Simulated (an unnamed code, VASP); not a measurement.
One calculation of Mg3TiB4, two programs

```
Mg Ti B
1.0
    -2.90696    2.90696    2.90696
     2.90696   -2.90696    2.90696
     2.90696    2.90696   -2.90696
Mg Ti B
3 1 4
Cartesian
  2.9070 0.0000 0.0000
  0.0000 2.9070 0.0000
  0.0000 0.0000 2.9070
  0.0000 0.0000 0.0000
  -1.4535 1.4535 1.4535
  1.4535 -1.4535 1.4535
  1.4535 1.4535 -1.4535
  1.4535 1.4535 1.4535
```

Alike in both runs: task single point; functional PBE; k mesh 4 × 4 × 4; occupations gaussian, width 0.1 eV; no spin polarisation.

```csv
,VASP,unnamed code
version,VASP 6.6.1,unnamed code
potentials or method,"VASP PAW PBE potentials, release 64 (Mg, Ti_sv, B)","scalar-relativistic, plane waves, PAW"
plane-wave cutoff (eV),520,420
valence electrons in the cell,30,54
```

VASP gave:

* gap on the k mesh at the Fermi level (eV): none
* pressure (GPa): -5.7

**Question.** Which values does the unnamed code return?

**Answer.** gap on the k mesh at the Fermi level (eV): none; pressure (GPa): -5.6.

A gap of «none» marks a metal or a gap that the smearing closes. The functional is the same, so the differences come from potentials, cutoffs and numerics. VASP's potentials hold 30 valence electrons a cell and the unnamed code's 54, so a difference there can come from the potentials and not from the codes.

The k mesh is coarse, so the values compare programs but aren't converged.

Time and hardware:

- unnamed code: 1.7 s of wall time on 1 thread of an Arm Neoverse V2, started by `dft run input.yaml --threads 1 --pin off --max-ram 2048MiB --backend cpu --events-out ev --progress --plain --runs-dir out`.

Each run was timed once on a shared host, so it is rough. A time includes anything else that the run computed. The unnamed code was a development build. These times show the scale of the cost.
